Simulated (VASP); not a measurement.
## Ga2SnSe: relaxation of cell and atoms with PBE

Crystal: Ga2SnSe.

```
Ga Sn Se
1.0
     3.97000    0.00000    0.00000
    -1.98500    3.43812    0.00000
     0.00000    0.00000    6.49000
Ga Sn Se
2 1 1
Direct
  0.66667 0.33333 0.00000
  0.00000 0.00000 0.50000
  0.66667 0.33333 0.37500
  0.00000 0.00000 0.87500
```

```json
{
 "Program": "VASP 6.6.1",
 "Task": "relaxation of cell and atoms",
 "Functional": "PBE",
 "Potentials or basis": "VASP PAW PBE potentials, release 64 (Ga_d, Sn_d, Se)",
 "Cutoff": "500 eV",
 "k mesh": "4 × 4 × 2",
 "Occupations": "gaussian, width 0.15 eV",
 "Spin": "no spin polarisation",
 "Dipole correction": "no",
 "Further INCAR settings": "ALGO = Normal; EDIFF = 1e-07; IBRION = 2; EDIFFG = -0.08; NSW = 36; ISIF = 3"
}
```

```json
{
 "Relaxed volume": "28.78 Å³/atom",
 "Relaxed cell": "a = 4.382 Å, b = 4.382 Å, c = 6.921 Å, α = 90.00°, β = 90.00°, γ = 120.00°",
 "Space group after relaxing (to 0.1 Å)": "P3m1 (No. 156)",
 "Energy gained by relaxing": "313.9 meV/atom",
 "Ionic steps": "8",
 "Pressure after relaxing": "0.0 GPa",
 "Largest force after relaxing": "0.063 eV/Å",
 "Band gap on the k mesh": "zero (bands 23 and 24 overlap by 0.51 eV)"
}
```

Forces in eV/Å, atoms in the order of the input:
```
Ga   0.000  0.000  0.063
Ga   0.000  0.000 -0.055
Sn   0.000  0.000 -0.049
Se   0.000  0.000  0.041
```

Stress tensor (GPa, compression positive):
```
-0.01  0.00  0.00
 0.00 -0.01  0.00
 0.00  0.00  0.09
```

Step by step:
```tsv
step	energy change (eV)	largest force (eV/Å)	pressure (GPa)	volume (Å³)
1	0.0000	0.5960	18.40	88.58
2	-1.1082	0.4458	-2.75	125.36
3	-1.2025	0.4871	0.16	114.37
4	-1.2029	0.4846	-0.08	115.13
5	-1.2215	0.3607	-0.09	115.19
6	-1.2510	0.1885	-0.07	115.34
7	-1.2520	0.1583	-0.06	115.37
8	-1.2556	0.0629	0.02	115.10
```

Final structure:
```
Ga Sn Se
1.0
     4.38216    0.00000    0.00000
    -2.19108    3.79506    0.00000
     0.00000    0.00000    6.92108
Ga Sn Se
2 1 1
Direct
  0.66667 0.33333 0.00265
  0.00000 0.00000 0.49001
  0.66667 0.33333 0.39291
  0.00000 0.00000 0.86442
```

Levels at points of the mesh, in eV from the Fermi level:
```csv
k point,band 19,band 20,band 21,band 22,band 23,band 24,band 25,band 26,band 27
"(0.00, 0.00, 0.00)",-2.82,-2.82,-2.14,-0.62,0.56,0.56,1.07,2.51,2.51
"(0.50, 0.00, 0.00)",-5.42,-4.07,-3.57,-2.43,-0.80,0.22,1.94,3.10,3.51
"(0.00, 0.00, 0.50)",-3.88,-2.78,-2.78,-0.50,0.33,0.33,1.40,2.91,2.91
"(0.50, 0.00, 0.50)",-6.05,-3.48,-2.97,-1.86,-1.12,0.46,0.94,2.34,2.78
```

Wall time 2.9 min on 1 thread of Intel Xeon 8481C, on a shared host, peak memory 0.21 GiB.

Caveat: the k points lie up to 0.45 Å⁻¹ apart in the final cell, too coarse for converged energies and pressures of a metal; the volume moved by over 15 % at a fixed basis, so the end points are rough; spin-orbit coupling is left out, which moves the levels of the heavy elements; the relaxation stopped at a loose force limit of 0.08 eV/Å, so its end isn't a converged minimum.
